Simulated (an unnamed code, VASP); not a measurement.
## SiC in VASP and in the unnamed code

The input INCAR:

```
SYSTEM = SiC
PREC     = Accurate       ! precision mode
ENCUT    = 520            ! plane-wave cutoff, eV
EDIFF    = 1E-6           ! SCF threshold, eV
ISMEAR   = -1             ! smearing method
SIGMA    = 0.05           ! smearing width, eV
LREAL    = .False.        ! projectors in reciprocal space
LASPH    = .True.         ! aspherical terms in the spheres
NELM     = 100            ! most SCF steps
ALGO     = Normal         ! electronic algorithm
ISIF     = 2              ! what is computed and relaxed
LWAVE    = .False.        ! write WAVECAR
LCHARG   = .True.         ! write CHGCAR
GGA      = RE             ! functional
LELF     = .True.         ! ELF
LVHAR    = .True.       
NBANDS   = 36             ! bands
```

Contents of KPOINTS:

```
Automatic mesh
0
Gamma
  10 10 2
  0 0 0
```

Contents of POSCAR:

```
SiC
1.0
    3.1357283548      0.0000000000      0.0000000000
   -1.5678641774      2.7156204146      0.0000000000
    0.0000000000      0.0000000000     15.3696281560
Si C
6 6
Direct
    0.6666666667      0.3333333333      0.4583000000
    0.3333333333      0.6666666667      0.9583000000
    0.6666666667      0.3333333333      0.7917000000
    0.3333333333      0.6666666667      0.2917000000
    0.0000000000      0.0000000000      0.6250000000
    0.0000000000      0.0000000000      0.1250000000
    0.6666666667      0.3333333333      0.3333000000
    0.3333333333      0.6666666667      0.8333000000
    0.6666666667      0.3333333333      0.6667000000
    0.3333333333      0.6666666667      0.1667000000
    0.0000000000      0.0000000000      0.5000000000
    0.0000000000      0.0000000000      0.0000000000
```

input.yaml

```yaml
crystal:
  lattice:
    - [3.1357283548, 0.0, 0.0]
    - [-1.5678641774, 2.7156204146, 0.0]
    - [0.0, 0.0, 15.369628156]
  atoms:
    - { symbol: Si, position: [0.6666666667, 0.3333333333, 0.4583] }
    - { symbol: Si, position: [0.3333333333, 0.6666666667, 0.9583] }
    - { symbol: Si, position: [0.6666666667, 0.3333333333, 0.7917] }
    - { symbol: Si, position: [0.3333333333, 0.6666666667, 0.2917] }
    - { symbol: Si, position: [0.0, 0.0, 0.625] }
    - { symbol: Si, position: [0.0, 0.0, 0.125] }
    - { symbol: C, position: [0.6666666667, 0.3333333333, 0.3333] }
    - { symbol: C, position: [0.3333333333, 0.6666666667, 0.8333] }
    - { symbol: C, position: [0.6666666667, 0.3333333333, 0.6667] }
    - { symbol: C, position: [0.3333333333, 0.6666666667, 0.1667] }
    - { symbol: C, position: [0.0, 0.0, 0.5] }
    - { symbol: C, position: [0.0, 0.0, 0.0] }
hamiltonian:
  xc: revpbe
  pseudopotentials: { kind: paw }
kpoints:
  mp_grid: { grid: [10, 10, 2] }
scf:
  occupations: { method: fermi_dirac, width: 0.05 }
output:
  forces: true
  stress: true
  eigenvalues: true
  write_density: true
  write_potential: true
  elf: true
  volumetric_format: npy
```

Alike in both runs: task single point; functional revPBE; k mesh 10 × 10 × 2; occupations fermi-dirac, width 0.05 eV; no spin polarisation.

```csv
,VASP,unnamed code
version,VASP 6.6.1,unnamed code
potentials or method,"VASP PAW PBE potentials, release 64 (Si, C)",unnamed-code PAW
plane-wave cutoff (eV),520,420
valence electrons in the cell,48,48
```

VASP gave:

* gap on the k mesh at the Fermi level (eV): 2.04
* least direct gap on the mesh (eV): 3.12
* pressure (GPa): -5.6
* traceless stress, the component that is largest in VASP (GPa): 0.48
* rms of the force components (eV/Å): 0.037

**Question.** Which values does the unnamed code return?

**Answer.** gap on the k mesh at the Fermi level (eV): 2.04; least direct gap on the mesh (eV): 3.13; pressure (GPa): -5.3; traceless stress, the component that is largest in VASP (GPa): 0.48; rms of the force components (eV/Å): 0.037.

VASP's potentials were made for PBE, not for revPBE. Atom by atom the forces differ by 0.000 eV/Å (rms over components).

Run times:

|  | VASP | unnamed code |
| --- | --- | --- |
| wall time | not given | 23 s |
| run on | 1 core | 2 threads |
| processor | Intel Xeon Platinum 8488C (Sapphire Rapids) | Intel Xeon at 2.5 GHz (Skylake/Cascade Lake) |
| launch command | `mpirun -np 1 vasp_std > vasp.out` | `dft run input.yaml --threads 2 --pin off --max-ram 5120MiB --backend cpu --events-out ev --progress --plain --runs-dir out` |

Each run was timed once on a shared host, so it is rough. A time includes anything else that the run computed. The unnamed code was a development build.
